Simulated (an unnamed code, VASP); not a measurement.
# ZnIn3Cu4Se8 in VASP and in the unnamed code

```
Zn In Cu Se
1.0
     2.87290    2.87290   -5.77272
     2.87290    2.87290    5.77272
     5.74581   -5.74581    0.00000
Zn In Cu Se
1 3 4 8
Direct
  0.50000 0.50000 0.00000
  0.00000 0.00000 0.50000
  0.00000 0.50000 0.25000
  0.50000 0.00000 0.75000
  0.00000 0.00000 0.00000
  0.50000 0.50000 0.50000
  0.00000 0.50000 0.75000
  0.50000 0.00000 0.25000
  0.11369 0.36369 0.98869
  0.61369 0.86369 0.48869
  0.63631 0.38631 0.73869
  0.13631 0.88631 0.23869
  0.63631 0.88631 0.01131
  0.13631 0.38631 0.51131
  0.61369 0.36369 0.26131
  0.11369 0.86369 0.76131
```

Alike in both runs: task single point; functional PBEsol; k mesh 4 × 4 × 2; occupations gaussian, width 0.1 eV; no spin polarisation.

|  | VASP | unnamed code |
| --- | --- | --- |
| version | VASP 6.6.1 | unnamed code |
| potentials or method | VASP PAW PBE potentials, release 64 (Zn, In_d, Cu, Se) | scalar-relativistic, plane waves, PAW |
| plane-wave cutoff (eV) | 600 | 420 |
| valence electrons in the cell | 143 | 255 |

The unnamed code gave:

- gap on the k mesh at the Fermi level (eV): none
- pressure (GPa): -0.9
- traceless stress, the component that is largest in VASP (GPa): -0.07
- rms of the force components (eV/Å): 0.306

Problem. What did VASP give for the same quantities?

Solution. gap on the k mesh at the Fermi level (eV): none; pressure (GPa): -0.7; traceless stress, the component that is largest in VASP (GPa): -0.06; rms of the force components (eV/Å): 0.302.

VASP's potentials were made for PBE, not for PBEsol. Atom by atom the forces differ by 0.006 eV/Å (rms over components). A gap of «none» marks a metal or a gap that the smearing closes. The functional is the same, so the differences come from potentials, cutoffs and numerics. VASP's potentials hold 143 valence electrons a cell and the unnamed code's 255, so a difference there can come from the potentials and not from the codes.

The k mesh is coarse, so the values compare programs but aren't converged.

Run times:

|  | VASP | unnamed code |
| --- | --- | --- |
| wall time | not given | 20 s |
| run on | 1 core | 4 threads |
| processor | Intel Xeon 8259CL | Intel Xeon Platinum 8488C (Sapphire Rapids) |
| launch command | `mpirun -np 1 vasp_std > vasp.out` | `dft run input.yaml --threads 4 --pin off --max-ram 10240MiB --backend cpu --events-out ev --progress --plain --runs-dir out` |

Each run was timed once on a host shared with other jobs, which can slow it. A run may also have computed things that aren't shown. The unnamed code was a development build. These times show the scale of the cost.
